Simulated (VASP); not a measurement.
## YTl4P: single point with PBE

Crystal: YTl4P.

```
Y Tl P
1.0
     0.00000    4.42859    4.42859
     4.42859    0.00000    4.42859
     4.42859    4.42859    0.00000
Y Tl P
1 4 1
Direct
  0.00000 0.00000 0.00000
  0.87249 0.37584 0.37584
  0.37584 0.37584 0.37584
  0.37584 0.87249 0.37584
  0.37584 0.37584 0.87249
  0.75000 0.75000 0.75000
```

The cell was generated, and may not be a known phase.

```yaml
Program: VASP 6.6.1
Task: single point
Functional: PBE
Potentials_or_basis: VASP PAW PBE potentials, release 64 (Y_sv, Tl_d, P)
Cutoff: 500 eV
k_mesh: 3 × 3 × 3
Occupations: gaussian, width 0.2 eV
Spin: no spin polarisation
```

```yaml
Pressure: -0.7 GPa
Largest_force: 0.048 eV/Å
Band_gap_on_the_k_mesh: zero (bands 34 and 35 overlap by 0.81 eV)
```

Forces in eV/Å, atoms in the order of the input:
```
Y    0.000  0.000  0.000
Tl  -0.028  0.028  0.028
Tl  -0.028 -0.028 -0.028
Tl   0.028 -0.028  0.028
Tl   0.028  0.028 -0.028
P    0.000  0.000  0.000
```

Levels at points of the mesh, in eV from the Fermi level:
| k point | band 32 | band 33 | band 34 | band 35 | band 36 | band 37 |
| --- | --- | --- | --- | --- | --- | --- |
| (0.00, 0.00, 0.00) | -2.33 | -2.33 | -0.81 | -0.81 | 0.21 | 0.21 |

Run time: 93 s on 1 thread of Intel Xeon 8259CL, on a shared host, peak memory 0.34 GiB.

Caveat: the k points lie up to 0.41 Å⁻¹ apart, too coarse for converged energies and pressures of a metal; spin-orbit coupling is left out, which moves the levels of the heavy elements.
